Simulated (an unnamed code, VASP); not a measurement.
C in VASP and in the unnamed code

```
C
1.0
     1.27845    0.73811    9.76603
    -1.27845    0.73811    9.76603
     0.00000   -1.47623    9.76603
C
10
Direct
  0.02482 0.02482 0.02482
  0.97518 0.97518 0.97518
  0.10869 0.10869 0.10869
  0.89131 0.89131 0.89131
  0.15837 0.15837 0.15837
  0.84163 0.84163 0.84163
  0.37486 0.37486 0.37486
  0.62514 0.62514 0.62514
  0.42532 0.42532 0.42532
  0.57468 0.57468 0.57468
```

Alike in both runs: task single point; functional PBEsol; k mesh 12 × 12 × 12; occupations gaussian, width 0.05 eV; no spin polarisation.

|  | VASP | unnamed code |
| --- | --- | --- |
| version | VASP 6.6.1 | unnamed code |
| potentials or method | VASP PAW PBE potentials, release 64 (C) | scalar-relativistic, plane waves, PAW |
| plane-wave cutoff (eV) | 520 | 520 |
| valence electrons in the cell | 40 | 40 |

```tsv
	VASP	unnamed code	unnamed code less VASP
gap on the k mesh at the Fermi level (eV)	3.44	3.46	+0.011
least direct gap on the mesh (eV)	4.45	4.46	+0.005
pressure (GPa)	12.0	10.8	-1.21
traceless stress, the component that is largest in VASP (GPa)	67.31	66.87	-0.442
rms of the force components (eV/Å)	0.399	0.383	-0.0161
```

VASP's potentials were made for PBE, not for PBEsol, and the unnamed code warns of the same on its side. Atom by atom the forces differ by 0.016 eV/Å (rms over components).

How long it took:

|  | VASP | unnamed code |
| --- | --- | --- |
| wall time | not given | 14 s |
| run on | 1 core | 2 threads |
| processor | Intel Xeon Platinum 8488C (Sapphire Rapids) | Arm Neoverse V1 |
| launch command | `mpirun -np 1 vasp_std > vasp.out` | `dft run input.yaml --threads 2 --pin off --max-ram 4096MiB --backend cpu --events-out ev --progress --plain --runs-dir out` |

Each time is that of a single run on a host shared with other jobs, which can slow it. A time includes anything else that the run computed. The unnamed code was a development build. These times show the scale of the cost.
